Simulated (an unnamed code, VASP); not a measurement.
AlP: VASP beside the unnamed code

INCAR

```
SYSTEM = AlP
ALGO     = Normal         ! electronic algorithm
EDIFF    = 1E-7           ! SCF threshold, eV
EDIFFG   = -0.002         ! ionic threshold
ENCUT    = 500            ! plane-wave cutoff, eV
GGA      = CA             ! functional
GGA_COMPAT= .FALSE.      
IBRION   = 2              ! ionic algorithm
ISIF     = 3              ! what is computed and relaxed
ISMEAR   = 0              ! smearing method
LASPH    = .TRUE.         ! aspherical terms in the spheres
LCHARG   = .FALSE.        ! write CHGCAR
LREAL    = .FALSE.        ! projectors in reciprocal space
LWAVE    = .FALSE.        ! write WAVECAR
NELM     = 120            ! most SCF steps
NELMIN   = 4            
NSW      = 100            ! ionic steps
PREC     = Accurate       ! precision mode
SIGMA    = 0.02           ! smearing width, eV
```

Contents of KPOINTS:

```
k-points
0
G
  8 8 8
  0 0 0
```

File POSCAR:

```
AlP
1.0
    0.0000000000      2.7364837100      2.7364837100
    2.7364837100      0.0000000000      2.7364837100
    2.7364837100      2.7364837100      0.0000000000
Al P
1 1
Direct
    0.0000000000      0.0000000000      0.0000000000
    0.2500000000      0.2500000000      0.2500000000
```

Input for the unnamed code:

```yaml
crystal:
  lattice:
    - [0.0, 2.73648371, 2.73648371]
    - [2.73648371, 0.0, 2.73648371]
    - [2.73648371, 2.73648371, 0.0]
  atoms:
    - { symbol: Al, position: [0.0, 0.0, 0.0] }
    - { symbol: P, position: [0.25, 0.25, 0.25] }
basis:
  ecutwfc: 420
kpoints:
  mp_grid: { grid: [8, 8, 8] }
hamiltonian:
  xc: lda
  pseudopotentials: { kind: paw, paw: { folder: soft_1 } }
scf:
  occupations: { method: gaussian, width: 0.02 }
output:
  forces: true
  stress: true
  eigenvalues: true
  write_density: true
  write_potential: true
  elf: true
  volumetric_format: npy
relax:
  adjacent_minimum: "off"
  f_tol: 0.002
  max_steps: 80
  cell: { stress_tol: 0.02 }
```

Alike in both runs: task relaxation of cell and atoms; functional LDA; k mesh 8 × 8 × 8; occupations gaussian, width 0.02 eV; no spin polarisation.

|  | VASP | unnamed code |
| --- | --- | --- |
| version | VASP 6.6.1 | unnamed code |
| potentials or method | VASP PAW LDA potentials, release 64 (Al, P), cutoff 500 eV | scalar-relativistic, plane waves, PAW |
| valence electrons in the cell | 8 | 8 |

|  | VASP | unnamed code | unnamed code less VASP |
| --- | --- | --- | --- |
| gap on the k mesh at the Fermi level, each at its own relaxed structure (eV) | 1.42 | 1.42 | +0.003 |
| relaxed volume (Å³/atom) | 20.07 | 20.05 | -0.015 |
| relaxed cell length with the largest relative difference (Å) | 3.843 | 3.842 | -0.0009 |

LDA's correlation is that of Perdew and Zunger in VASP and of Perdew and Wang (1992) in the unnamed code.

Time and hardware:

- unnamed code: 1.9 s of wall time on 2 threads of an Intel Xeon 6975P-C (Granite Rapids), started by `dft run input.yaml --threads 2 --pin off --max-ram 5120MiB --backend cpu --events-out ev --progress --plain --runs-dir out`.

Each time is that of a single run on a host shared with other jobs, which can slow it. The unnamed code's time covers its whole relaxation, of 4 steps. The unnamed code was a development build. These times show the scale of the cost.
